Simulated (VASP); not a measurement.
# Ta2C (P1) in VASP: a series of runs

Runs on Ta2C. Level: PBEsol. Tasks: single point.

Everything below comes from runs of VASP 6.6.1. Logs are shortened: lines on timing, memory, paths and dates and some standing lists are left out, and cuts for length are marked.

## Step 1: The cell of the first run

The typed cell holds 3 atoms: a = 3.127 Å, b = 3.062 Å, c = 4.984 Å, α = 90.42°, β = 89.10°, γ = 119.67°.

## Step 2: Single point, PBEsol

File INCAR:

```
SYSTEM = Ta2C
PREC     = Accurate       ! precision mode
ENCUT    = 520            ! plane-wave cutoff, eV
EDIFF    = 1E-6           ! SCF threshold, eV
ISMEAR   = 0              ! smearing method
SIGMA    = 0.1            ! smearing width, eV
LREAL    = .FALSE.        ! projectors in reciprocal space
LASPH    = .TRUE.         ! aspherical terms in the spheres
NELM     = 60             ! most SCF steps
ALGO     = Normal         ! electronic algorithm
ISIF     = 2              ! what is computed and relaxed
LWAVE    = .FALSE.        ! write WAVECAR
LCHARG   = .TRUE.         ! write CHGCAR
GGA      = PS             ! functional
LELF     = .TRUE.         ! ELF
LVHAR    = .TRUE.       
NBANDS   = 20             ! bands
```

File KPOINTS:

```
Automatic mesh
0
G
  1 1 1
  0 0 0
```

File POSCAR:

```
Ta2C
1.0
    3.1269953695      0.0278657459      0.0245225195
   -1.5393652409      2.6471422471     -0.0113915460
    0.0390541105      0.0015993642      4.9840500141
Ta C
2 1
Direct
    0.3181010407      0.6533369423      0.2528364193
    0.6458859567      0.2960974728      0.7394656542
    0.0036776188     -0.0083256325     -0.0027342063
```

Potentials or basis: VASP PAW PBE potentials, release 64 (Ta_pv, C).

Command:

```console
$ cat potpaw_PBE.64/Ta_pv/POTCAR potpaw_PBE.64/C/POTCAR > POTCAR
$ mpirun -np 1 vasp_gam > vasp.out
```

OUTCAR:

```text
SYSTEM = Ta2C
   PREC = Accurate
   ENCUT = 520
   EDIFF = 1E-6
   ISMEAR = 0
   LREAL = .FALSE.
   LASPH = .TRUE.
   NELM = 60
   ISIF = 2
   GGA = PS

 ion  position               nearest neighbor table
   1  0.318  0.653  0.253-   3 2.17   3 2.17   3 2.24   2 2.97   2 3.02   2 3.06   2 3.08   2 3.13
                             2 3.16
   2  0.646  0.296  0.739-   3 2.15   3 2.21   3 2.26   1 2.97   1 3.02   1 3.06   1 3.08   1 3.13
                             1 3.16
   3  0.004  0.992  0.997-   2 2.15   1 2.17   1 2.17   2 2.21   1 2.24   2 2.26

  LATTYP: Found a triclinic cell.
 ALAT       =     3.1106927862
 B/A-ratio  =     2.3541019853
 C/A-ratio  =     0.9844145245
 COS(alpha) =     0.0004277760
 COS(beta)  =     0.4867971934
 COS(gamma) =     0.6402341735

  Lattice vectors:

 A1 = (   1.5876301286,   2.6750079930,   0.0131309735)
 A2 = (   4.6755713876,   2.7012743747,  -4.9463965211)
 A3 = (  -1.5393652409,   2.6471422471,  -0.0113915460)

Analysis of symmetry for initial positions (statically):
=====================================================================
 Subroutine PRICEL returns:
 Original cell was already a primitive cell.

 Routine SETGRP: Setting up the symmetry group for a
 triclinic supercell.

 Subroutine GETGRP returns: Found  1 space group operations
 (whereof  1 operations were pure point group operations)
 out of a pool of  2 trial point group operations.

The static configuration has the point symmetry C_1 .

Analysis of symmetry for dynamics (positions and initial velocities):
=====================================================================
 Subroutine PRICEL returns:
 Original cell was already a primitive cell.

 Routine SETGRP: Setting up the symmetry group for a
 triclinic supercell.

 Subroutine GETGRP returns: Found  1 space group operations
 (whereof  1 operations were pure point group operations)
 out of a pool of  2 trial point group operations.

The dynamic configuration has the point symmetry C_1 .

 Subroutine INISYM returns: Found  1 space group operations
 (whereof  1 operations are pure point group operations),
 and found     1 'primitive' translations

----------------------------------------------------------------------------------------

                                     Primitive cell

  volume of cell :      41.4672

  direct lattice vectors                    reciprocal lattice vectors
     3.126995369  0.027865746  0.024522519     0.318167138  0.185009459 -0.002552469
    -1.539365241  2.647142247 -0.011391546    -0.003348308  0.375818359 -0.000094362
     0.039054111  0.001599364  4.984050014    -0.001573099 -0.000051313  0.200652384

  length of vectors
     3.127215678  3.062211160  4.984203279     0.368056168  0.375833286  0.200658557

  position of ions in fractional coordinates (direct lattice)
     0.318101041  0.653336942  0.252836419
     0.645885957  0.296097473  0.739465654
     0.003677619  0.991674368  0.997265794

  ion indices of the primitive-cell ions
   primitive index   ion index
                 1           1
                 2           2
                 3           3

----------------------------------------------------------------------------------------

 KPOINTS: Automatic mesh

Automatic generation of k-mesh.
 Grid dimensions read from file:
 generate k-points for:    1    1    1

 Generating k-lattice:

  Cartesian coordinates                     Fractional coordinates (reciprocal lattice)
     0.318167138  0.185009459 -0.002552469     1.000000000 -0.000000000  0.000000000
    -0.003348308  0.375818359 -0.000094362    -0.000000000  1.000000000  0.000000000
    -0.001573099 -0.000051313  0.200652384     0.000000000  0.000000000  1.000000000

  Length of vectors
     0.368056168  0.375833286  0.200658557

  Shift w.r.t. Gamma in fractional coordinates (k-lattice)
     0.000000000  0.000000000  0.000000000

 Subroutine IBZKPT returns following result:
 ===========================================

 Found      1 irreducible k-points:

 Following reciprocal coordinates:
            Coordinates               Weight
  0.000000  0.000000  0.000000      1.000000
   k-points           NKPTS =      1   k-points in BZ     NKDIM =      1   number of bands    NBANDS=     20
   number of dos      NEDOS =    301   number of ions     NIONS =      3
   total plane-waves  NPLWV =  23040
   dimension x,y,z NGX =    24 NGY =   24 NGZ =   40
   dimension x,y,z NGXF=    48 NGYF=   48 NGZF=   80
   ions per type =               2   1
   NGX,Y,Z   is equivalent  to a cutoff of  12.76, 13.03, 13.34 a.u.
   NGXF,Y,Z  is equivalent  to a cutoff of  25.52, 26.06, 26.68 a.u.
 SYSTEM =  Ta2C
   PREC   = accura    normal or accurate (medium, high low for compatibility)
   ISTART =      0    job   : 0-new  1-cont  2-samecut
   ICHARG =      2    charge: 1-file 2-atom 10-const
   ISPIN  =      1    spin polarized calculation?
   LNONCOLLINEAR =      F non collinear calculations
   LSORBIT =      F    spin-orbit coupling
   LASPH  =      T    aspherical Exc in radial PAW
   ENCUT  =  520.0 eV  38.22 Ry    6.18 a.u.   5.81  5.69  9.27*2*pi/ulx,y,z
   NELM   =     60;   NELMIN=  2; NELMDL= -5     # of ELM steps
   EDIFF  = 0.1E-05   stopping-criterion for ELM
   LREAL  =      F    real-space projection
   EDIFFG = 0.1E-04   stopping-criterion for IOM
   NSW    =      0    number of steps for IOM
   IBRION =     -1    ionic relax: 0-MD 1-quasi-New 2-CG
   NFREE  =      0    steps in history (QN), initial steepest desc. (CG)
   ISIF   =      2    stress and relaxation
   ISYM   =      2    0-nonsym 1-usesym 2-fastsym
   POTIM  = 0.5000    time-step for ionic-motion
   TEBEG  =    0.0;   TEEND  =   0.0 temperature during run
   PSTRESS=    0.0 pullay stress
   NELECT =      26.0000    total number of electrons
   NUPDOWN=      -1.0000    fix difference up-down
   EMIN   =  10.00;   EMAX   =-10.00  energy-range for DOS
   EFERMI =   0.00;   METHOD = LEGACY
   ISMEAR =     0;   SIGMA  =   0.10  broadening in eV -4-tet -1-fermi 0-gaus
   EFERMI_NEDOS =   21; number of points for ismear=-14 and -15
   IALGO  =     38    algorithm
   IMIX   =      4    mixing-type and parameters
     AMIX     =   0.40;   BMIX     =  1.00
     AMIX_MAG =   1.60;   BMIX_MAG =  1.00
  volume/ion in A,a.u.               =      13.82        93.28
  Fermi-wavevector in a.u.,A,eV,Ry     =   1.401192  2.647869 26.712847  1.963339
  Thomas-Fermi vector in A             =   2.524078
   LORBIT       =      0    0 simple, 1 ext, 2 COOP (PROOUT), +10 PAW based schemes
   GGA     = PS    functional components
   LHFCALC =     F    Hartree Fock is set to
   AEXX    =    0.0000 exact exchange contribution
   IVDW    =     0    specifies the selected vdW correction
   LEPSILON=     F    determine dielectric tensor
   LRPA    =     F    only Hartree local field effects (RPA)
 non-spin polarized calculation
 Gauss-broadening in eV      SIGMA  =   0.10
  energy-cutoff  :      520.00
  volume of cell :       41.47
 maximum number of plane-waves:       554
 NGX is ok and might be reduce to    24
   NGX = 11   NGY = 11   NGZ = 19

 number of electron      26.0000000 magnetization

 Free energy of the ion-electron system (eV)
  ---------------------------------------------------
  ext. energy  EPLUGINS =         0.00000000
  ---------------------------------------------------
  free energy    TOTEN  =       -30.24867106 eV

  energy without entropy =      -30.19645056  energy(sigma->0) =      -30.22256081

 E-fermi :   7.4110     XC(G=0): -12.7360

 val. band max:        7.3232391277   @ k =   0.0000   0.0000   0.0000
 cond. band min:       7.4987949109   @ k =   0.0000   0.0000   0.0000
 fundamental gap:      0.1755557832
 Fermi energy:         7.4110167502

 k-point     1 :       0.0000    0.0000    0.0000
  band No.  band energies     occupation
      1     -27.9476      2.00000
      2     -27.0537      2.00000
      3     -26.8524      2.00000
      4     -26.7715      2.00000
      5     -26.6787      2.00000
      6     -26.5775      2.00000
[... 12 lines left out ...]
     19       9.4655      0.00000
     20      13.9289      0.00000

------------------------ aborting loop because EDIFF is reached ----------------------------------------

  FORCE on cell =-STRESS in cart. coord.  units (eV):
  Direction    XX          YY          ZZ          XY          YZ          ZX
  --------------------------------------------------------------------------------------
  -------------------------------------------------------------------------------------
  Total       18.3651985     -2.2160582     16.7234560      5.7784514     -0.8804355      0.1365544
  in kB      709.5798260    -85.6222827    646.1474940    223.2631752    -34.0175624      5.2760787
  external PRESSURE =     423.3683458 kB  Pullay stress =       0.0000000 kB

 VOLUME and BASIS-vectors are now :
 -----------------------------------------------------------------------------
  energy-cutoff  :      520.00
  volume of cell :       41.47
      direct lattice vectors                 reciprocal lattice vectors
     3.126995369  0.027865746  0.024522519     0.318167138  0.185009459 -0.002552469
    -1.539365241  2.647142247 -0.011391546    -0.003348308  0.375818359 -0.000094362
     0.039054111  0.001599364  4.984050014    -0.001573099 -0.000051313  0.200652384

 POSITION                                       TOTAL-FORCE (eV/Angst)
 -----------------------------------------------------------------------------------
     -0.00115      1.73874      1.26051        -0.274926      2.783876     -9.673572
      1.59276      0.80299      3.69800        -0.869410     -2.637146      9.571972
     -1.47610      2.62680      4.95922         1.144336     -0.146730      0.101599
 -----------------------------------------------------------------------------------
    total drift:                                0.000062     -0.000216      0.000320

  FREE ENERGIE OF THE ION-ELECTRON SYSTEM (eV)
  ---------------------------------------------------
  free  energy   TOTEN  =       -30.2486710572 eV

  energy  without entropy=      -30.1964505552  energy(sigma->0) =      -30.22256081
```

Wall time 4.9 s (1 thread of Intel Xeon 6455B, shared host); peak memory 0.15 GiB.

Results:

- Free energy: -30.2487 eV
- Pressure: 42.3 GPa
- Largest force: 10.070 eV/Å
- Band gap on the k mesh: 0.18 eV

Forces on the atoms (eV/Å):
```
Ta  -0.275  2.784 -9.674
Ta  -0.869 -2.637  9.572
C    1.144 -0.147  0.102
```

Stress tensor (GPa, compression positive):
```
70.96 22.33  0.53
22.33 -8.56 -3.40
 0.53 -3.40 64.61
```

Caveat: the k points lie up to 2.36 Å⁻¹ apart; the PAW data sets were made with another functional, which shifts forces and pressure a little; spin-orbit coupling is left out, which moves the levels of the heavy elements.

(Part 1 of 2 ends here.)
